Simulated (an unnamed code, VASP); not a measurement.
Al4Ni in VASP and in the unnamed code

```xyz
10
Lattice="2.8203 0.0000 0.0000 -1.4101 2.4424 0.0000 0.0000 0.0000 21.7380" Properties=species:S:1:pos:R:3 pbc="T T T"
Al    0.0000    1.6283   14.6039
Al    0.0000    1.6283   19.3494
Al    0.0000    1.6283    2.3886
Al    0.0000    1.6283    7.1341
Al    0.0000    1.6283   10.8690
Al    1.4101    0.8141   16.9520
Al    1.4101    0.8141    0.0000
Al    1.4101    0.8141    4.7860
Ni    1.4101    0.8141    8.9841
Ni    1.4101    0.8141   12.7539
```

Alike in both runs: functional PBE; k mesh 18 × 18 × 2; occupations gaussian, width 0.1 eV; no spin polarisation.

The unnamed code relaxed the structure, and its values are those at the end. VASP's run is a single point on that final structure, the one shown.

|  | VASP | unnamed code |
| --- | --- | --- |
| version | VASP 6.6.1 | unnamed code |
| potentials or method | VASP PAW PBE potentials, release 64 (Al, Ni) | scalar-relativistic, plane waves, PAW |
| plane-wave cutoff (eV) | 520 | 420 |
| valence electrons in the cell | 44 | 60 |

|  | VASP | unnamed code | unnamed code less VASP |
| --- | --- | --- | --- |
| gap on the k mesh at the Fermi level (eV) | none | none | - |
| pressure (GPa) | 0.1 | 0.0 | -0.04 |

A gap of «none» marks a metal or a gap that the smearing closes. With one functional, cell and mesh, what is left measures potentials, basis and numerics. VASP's potentials hold 44 valence electrons a cell and the unnamed code's 60, so a difference there can come from the potentials and not from the codes.

How long it took:

- unnamed code: 180 s of wall time on 1 thread of an Arm Neoverse V2, started by `dft run input.yaml --threads 1 --pin off --max-ram 2560MiB --backend cpu --events-out ev --progress --plain --runs-dir out`.

Each time is that of a single run on a host shared with other jobs, which can slow it. The unnamed code's time covers its whole relaxation, of 5 steps. The unnamed code was a development build. These times show the scale of the cost.
